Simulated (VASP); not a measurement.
# Sr2PrF3 (P4/mmm) in VASP: relaxation of cell and atoms with PBE

Aim: the relaxation of cell and atoms of Sr2PrF3 with PBE.

Everything below comes from runs of VASP 6.6.1. Logs are shortened: lines on timing, memory, paths and dates and some standing lists are left out, and cuts for length are marked.

### 1 The cell of the first run

Symmetry: P4/mmm, No. 123, tetragonal system. The conventional cell has a = 3.594 Å, b = 3.594 Å, c = 11.693 Å, α = 90.00°, β = 90.00°, γ = 90.00°. Sr (site symmetry 4mm) has 5 F at 2.29 to 2.54 Å within 3.0 Å. Pr (site symmetry 4/mmm) has 4 Pr at 3.59 Å and 2 F at 3.63 Å and 8 Sr at 4.38 Å within 4.7 Å. F (site symmetry 4mm) has 4 Sr at 2.54 Å and 4 F at 3.37 Å within 3.4 Å. F (site symmetry 4/mmm) has 2 Sr at 2.29 Å within 3.0 Å.

The cell was generated, and may not be a known phase.

### 2 Relaxation of cell and atoms, PBE

INCAR reads:

```
SYSTEM = Sr2PrF3
PREC = Accurate
ENCUT = 600
EDIFF = 1E-7
ISMEAR = 0
SIGMA = 0.1
LREAL = .FALSE.
LASPH = .TRUE.
NELM = 200
ALGO = Normal
ISIF = 3
LWAVE = .FALSE.
LCHARG = .FALSE.
GGA = PE
IBRION = 2
NSW = 100
EDIFFG = -0.01
GGA_COMPAT = .FALSE.
NELMIN = 4
LMAXMIX = 6
```

KPOINTS reads:

```
Automatic mesh
0
G
  10 10 4
  0 0 0
```

POSCAR reads:

```
Sr2PrF3
1.0
    3.5940787943      0.0000000000      0.0000000000
    0.0000000000      3.5940787943      0.0000000000
    0.0000000000      0.0000000000     11.6933401027
Sr Pr F
2 1 3
Direct
    0.5000000000      0.5000000000      0.6954433095
    0.5000000000      0.5000000000      0.3045566905
    0.0000000000      0.0000000000      0.0000000000
    0.0000000000      0.0000000000      0.6896121594
    0.0000000000      0.0000000000      0.3103878406
    0.5000000000      0.5000000000      0.5000000000
```

Potentials or basis: VASP PAW PBE potentials, release 64 (Sr_sv, Pr_3, F), 4f in core.

The run is started by

```
$ cat potpaw_PBE.64/Sr_sv/POTCAR potpaw_PBE.64/Pr_3/POTCAR potpaw_PBE.64/F/POTCAR > POTCAR
$ mpirun -np 1 vasp_std > vasp.out
```

OUTCAR:

```text
SYSTEM = Sr2PrF3
   PREC = Accurate
   ENCUT = 600
   EDIFF = 1E-7
   ISMEAR = 0
   LREAL = .FALSE.
   LASPH = .TRUE.
   NELM = 200
   ISIF = 3
   GGA = PE
   IBRION = 2
   NSW = 100
   EDIFFG = -0.01
   NELMIN = 4

 ion  position               nearest neighbor table
   1  0.500  0.500  0.695-   6 2.29   4 2.54   4 2.54   4 2.54   4 2.54   3 4.38   3 4.38   3 4.38
                             3 4.38   2 4.57
   2  0.500  0.500  0.305-   6 2.29   5 2.54   5 2.54   5 2.54   5 2.54   3 4.38   3 4.38   3 4.38
                             3 4.38   1 4.57
   3  0.000  0.000  0.000-   1 4.38   2 4.38   1 4.38   2 4.38   1 4.38   2 4.38   1 4.38   2 4.38

   4  0.000  0.000  0.690-   1 2.54   1 2.54   1 2.54   1 2.54
   5  0.000  0.000  0.310-   2 2.54   2 2.54   2 2.54   2 2.54
   6  0.500  0.500  0.500-   1 2.29   2 2.29

  LATTYP: Found a simple tetragonal cell.
 ALAT       =     3.5940787943
 C/A-ratio  =     3.2535013204

  Lattice vectors:

 A1 = (   3.5940787943,   0.0000000000,   0.0000000000)
 A2 = (   0.0000000000,   3.5940787943,   0.0000000000)
 A3 = (   0.0000000000,   0.0000000000,  11.6933401027)

Analysis of symmetry for initial positions (statically):
=====================================================================
 Subroutine PRICEL returns:
 Original cell was already a primitive cell.

 Routine SETGRP: Setting up the symmetry group for a
 simple tetragonal supercell.

 Subroutine GETGRP returns: Found 16 space group operations
 (whereof 16 operations were pure point group operations)
 out of a pool of 16 trial point group operations.

The static configuration has the point symmetry D_4h.

Analysis of symmetry for dynamics (positions and initial velocities):
=====================================================================
 Subroutine PRICEL returns:
 Original cell was already a primitive cell.

 Routine SETGRP: Setting up the symmetry group for a
 simple tetragonal supercell.

 Subroutine GETGRP returns: Found 16 space group operations
 (whereof 16 operations were pure point group operations)
 out of a pool of 16 trial point group operations.

The dynamic configuration has the point symmetry D_4h.

 Subroutine INISYM returns: Found 16 space group operations
 (whereof 16 operations are pure point group operations),
 and found     1 'primitive' translations

----------------------------------------------------------------------------------------

                                     Primitive cell

  volume of cell :     151.0476

  direct lattice vectors                    reciprocal lattice vectors
     3.594078794  0.000000000  0.000000000     0.278235414  0.000000000  0.000000000
     0.000000000  3.594078794  0.000000000     0.000000000  0.278235414  0.000000000
     0.000000000  0.000000000 11.693340103     0.000000000  0.000000000  0.085518765

  length of vectors
     3.594078794  3.594078794 11.693340103     0.278235414  0.278235414  0.085518765

  position of ions in fractional coordinates (direct lattice)
     0.500000000  0.500000000  0.695443309
     0.500000000  0.500000000  0.304556691
     0.000000000  0.000000000  0.000000000
     0.000000000  0.000000000  0.689612159
     0.000000000  0.000000000  0.310387841
     0.500000000  0.500000000  0.500000000

  ion indices of the primitive-cell ions
   primitive index   ion index
                 1           1
                 2           2
                 3           3
                 4           4
                 5           5
                 6           6

----------------------------------------------------------------------------------------

 KPOINTS: Automatic mesh

Automatic generation of k-mesh.
 Grid dimensions read from file:
 generate k-points for:   10   10    4

 Generating k-lattice:

  Cartesian coordinates                     Fractional coordinates (reciprocal lattice)
     0.027823541  0.000000000  0.000000000     0.100000000  0.000000000  0.000000000
     0.000000000  0.027823541  0.000000000     0.000000000  0.100000000  0.000000000
     0.000000000  0.000000000  0.021379691     0.000000000  0.000000000  0.250000000

  Length of vectors
     0.027823541  0.027823541  0.021379691

  Shift w.r.t. Gamma in fractional coordinates (k-lattice)
     0.000000000  0.000000000  0.000000000

 Subroutine IBZKPT returns following result:
 ===========================================

 Found     63 irreducible k-points:

 Following reciprocal coordinates:
            Coordinates               Weight
  0.000000  0.000000  0.000000      1.000000
  0.100000  0.000000  0.000000      4.000000
  0.200000  0.000000  0.000000      4.000000
  0.300000  0.000000  0.000000      4.000000
  0.400000  0.000000  0.000000      4.000000
  0.500000  0.000000  0.000000      2.000000
[... 16 lines left out ...]
  0.100000  0.000000  0.250000      8.000000
  0.200000  0.000000  0.250000      8.000000
 [... further k-points ...]
   k-points           NKPTS =     63   k-points in BZ     NKDIM =     63   number of bands    NBANDS=     31
   number of dos      NEDOS =    301   number of ions     NIONS =      6
   total plane-waves  NPLWV =  86400
   dimension x,y,z NGX =    30 NGY =   30 NGZ =   96
   dimension x,y,z NGXF=    60 NGYF=   60 NGZF=  192
   ions per type =               2   1   3
   NGX,Y,Z   is equivalent  to a cutoff of  13.88, 13.88, 13.65 a.u.
   NGXF,Y,Z  is equivalent  to a cutoff of  27.75, 27.75, 27.30 a.u.
 SYSTEM =  Sr2PrF3
   PREC   = accura    normal or accurate (medium, high low for compatibility)
   ISTART =      0    job   : 0-new  1-cont  2-samecut
   ICHARG =      2    charge: 1-file 2-atom 10-const
   ISPIN  =      1    spin polarized calculation?
   LNONCOLLINEAR =      F non collinear calculations
   LSORBIT =      F    spin-orbit coupling
   LASPH  =      T    aspherical Exc in radial PAW
   ENCUT  =  600.0 eV  44.10 Ry    6.64 a.u.   7.18  7.18 23.35*2*pi/ulx,y,z
   NELM   =    200;   NELMIN=  4; NELMDL= -5     # of ELM steps
   EDIFF  = 0.1E-06   stopping-criterion for ELM
   LREAL  =      F    real-space projection
   EDIFFG = -.1E-01   stopping-criterion for IOM
   NSW    =    100    number of steps for IOM
   IBRION =      2    ionic relax: 0-MD 1-quasi-New 2-CG
   NFREE  =      1    steps in history (QN), initial steepest desc. (CG)
   ISIF   =      3    stress and relaxation
   ISYM   =      2    0-nonsym 1-usesym 2-fastsym
   POTIM  = 0.5000    time-step for ionic-motion
   TEBEG  =    0.0;   TEEND  =   0.0 temperature during run
   PSTRESS=    0.0 pullay stress
   NELECT =      52.0000    total number of electrons
   NUPDOWN=      -1.0000    fix difference up-down
   EMIN   =  10.00;   EMAX   =-10.00  energy-range for DOS
   EFERMI =   0.00;   METHOD = LEGACY
   ISMEAR =     0;   SIGMA  =   0.10  broadening in eV -4-tet -1-fermi 0-gaus
   EFERMI_NEDOS =   21; number of points for ismear=-14 and -15
   IALGO  =     38    algorithm
   IMIX   =      4    mixing-type and parameters
     AMIX     =   0.40;   BMIX     =  1.00
     AMIX_MAG =   1.60;   BMIX_MAG =  1.00
  volume/ion in A,a.u.               =      25.17       169.89
  Fermi-wavevector in a.u.,A,eV,Ry     =   1.147373  2.168221 17.911596  1.316465
  Thomas-Fermi vector in A             =   2.284053
   LORBIT       =      0    0 simple, 1 ext, 2 COOP (PROOUT), +10 PAW based schemes
   GGA     = PE    functional components
   LHFCALC =     F    Hartree Fock is set to
   AEXX    =    0.0000 exact exchange contribution
   IVDW    =     0    specifies the selected vdW correction
   LEPSILON=     F    determine dielectric tensor
   LRPA    =     F    only Hartree local field effects (RPA)
 conjugate gradient relaxation of ions
 non-spin polarized calculation
 Gauss-broadening in eV      SIGMA  =   0.10
  energy-cutoff  :      600.00
  volume of cell :      151.05
 maximum number of plane-waves:      5080
 NGX is ok and might be reduce to    30

--------------------------------------- Ionic step        1  -------------------------------------------

 number of electron      51.9999997 magnetization

 Free energy of the ion-electron system (eV)
  ---------------------------------------------------
  ext. energy  EPLUGINS =         0.00000000
  ---------------------------------------------------
  free energy    TOTEN  =       -29.09420202 eV

  energy without entropy =      -29.08100876  energy(sigma->0) =      -29.08760539

------------------------ aborting loop because EDIFF is reached ----------------------------------------

  FORCE on cell =-STRESS in cart. coord.  units (eV):
  Direction    XX          YY          ZZ          XY          YZ          ZX
  --------------------------------------------------------------------------------------
  -------------------------------------------------------------------------------------
  Total        0.3514070      0.3514070      0.1563241      0.0000000      0.0000000     -0.0000000
  in kB        3.7274104      3.7274104      1.6581459      0.0000000      0.0000000     -0.0000000
  external PRESSURE =       3.0376556 kB  Pullay stress =       0.0000000 kB
[... 101 lines left out ...]
  FREE ENERGIE OF THE ION-ELECTRON SYSTEM (eV)
  ---------------------------------------------------
  free  energy   TOTEN  =       -29.0956661644 eV

  energy  without entropy=      -29.0825492085  energy(sigma->0) =      -29.08910769

[... ionic steps 4 to 8 ...]

--------------------------------------- Ionic step        9  -------------------------------------------

 number of electron      51.9999978 magnetization

------------------------ aborting loop because EDIFF is reached ----------------------------------------
[... 75 lines left out ...]
--------------------------------------- Ionic step       11  -------------------------------------------

 number of electron      51.9999961 magnetization

 Free energy of the ion-electron system (eV)
  ---------------------------------------------------
  ext. energy  EPLUGINS =         0.00000000
  ---------------------------------------------------
  free energy    TOTEN  =       -29.09680861 eV

  energy without entropy =      -29.08250696  energy(sigma->0) =      -29.08965778

 E-fermi :   2.6355     XC(G=0):  -8.4934

 val. band max:        2.6307838614   @ k =   0.5000   0.4000   0.2500
 cond. band min:       2.6386441401   @ k =   0.4000   0.4000   0.0000
 fundamental gap:      0.0078602787
 Fermi energy:         2.6354777960

 k-point     1 :       0.0000    0.0000    0.0000
  band No.  band energies     occupation
      1     -34.1752      2.00000
      2     -33.6549      2.00000
      3     -33.6482      2.00000
      4     -22.5090      2.00000
      5     -22.5083      2.00000
      6     -21.3904      2.00000
[... 805 lines left out ...]
     30       4.4365      0.00000
     31       4.8643      0.00000

 [... further k-points ...]

------------------------ aborting loop because EDIFF is reached ----------------------------------------

  FORCE on cell =-STRESS in cart. coord.  units (eV):
  Direction    XX          YY          ZZ          XY          YZ          ZX
  --------------------------------------------------------------------------------------
  -------------------------------------------------------------------------------------
  Total        0.0041711      0.0041711     -0.0025027      0.0000000      0.0000000      0.0000000
  in kB        0.0441837      0.0441837     -0.0265109      0.0000000      0.0000000      0.0000000
  external PRESSURE =       0.0206188 kB  Pullay stress =       0.0000000 kB
[... 21 lines left out ...]
  FREE ENERGIE OF THE ION-ELECTRON SYSTEM (eV)
  ---------------------------------------------------
  free  energy   TOTEN  =       -29.0968086060 eV

  energy  without entropy=      -29.0825069622  energy(sigma->0) =      -29.08965778

 reached required accuracy - stopping structural energy minimisation
```

Wall time 42 min (1 thread of Intel Xeon Platinum 8488C (Sapphire Rapids), shared host); peak memory 0.57 GiB.

What came out:

| Quantity | Value |
| --- | --- |
| Free energy | -29.0968 eV |
| Relaxed volume | 25.21 Å³/atom |
| Relaxed cell | a = 3.609 Å, b = 3.609 Å, c = 11.611 Å, α = 90.00°, β = 90.00°, γ = 90.00° |
| Space group after relaxing (to 0.1 Å) | P4/mmm (No. 123) |
| Energy gained by relaxing | 0.4 meV/atom |
| Ionic steps | 11 |
| Pressure after relaxing | 0.0 GPa |
| Largest force after relaxing | 0.006 eV/Å |
| Band gap on the k mesh | zero (bands 26 and 27 overlap by 0.41 eV) |

Forces in eV/Å, atoms in the order of the input:
```
Sr   0.000  0.000  0.006
Sr   0.000  0.000 -0.006
Pr   0.000  0.000  0.000
F    0.000  0.000 -0.003
F    0.000  0.000  0.003
F    0.000  0.000  0.000
```

The path:
| step | energy change (eV) | largest force (eV/Å) | pressure (GPa) | volume (Å³) |
| --- | --- | --- | --- | --- |
| 1 | 0.0000 | 0.0837 | 0.30 | 151.05 |
| 2 | -0.0015 | 0.0109 | -0.03 | 152.09 |
| 3 | -0.0015 | 0.0113 | -0.04 | 152.12 |
| 4 | -0.0016 | 0.0204 | -0.03 | 152.08 |
| 5 | -0.0017 | 0.0326 | -0.03 | 152.05 |
| 6 | -0.0018 | 0.0215 | -0.02 | 151.91 |
| 7 | -0.0020 | 0.0283 | 0.02 | 151.51 |
| 8 | -0.0022 | 0.0241 | 0.01 | 151.48 |
| 9 | -0.0025 | 0.0111 | 0.01 | 151.37 |
| 10 | -0.0025 | 0.0113 | 0.00 | 151.17 |
| 11 | -0.0026 | 0.0056 | 0.00 | 151.25 |

Final structure:
```
CELL_PARAMETERS angstrom
3.60921 0.00000 0.00000
0.00000 3.60921 0.00000
0.00000 0.00000 11.61116
ATOMIC_POSITIONS crystal
Sr 0.50000 0.50000 0.69749
Sr 0.50000 0.50000 0.30251
Pr 0.00000 0.00000 0.00000
F 0.00000 0.00000 0.69231
F 0.00000 0.00000 0.30769
F 0.50000 0.50000 0.50000
```

Caveat: spin-orbit coupling is left out, which moves the levels of the heavy elements; the 4f electrons are frozen in the core, so they carry no moment and show no levels; the run has no spin polarisation. Spin polarisation is off, so any magnetic state and its effect on volume and gap are missing.
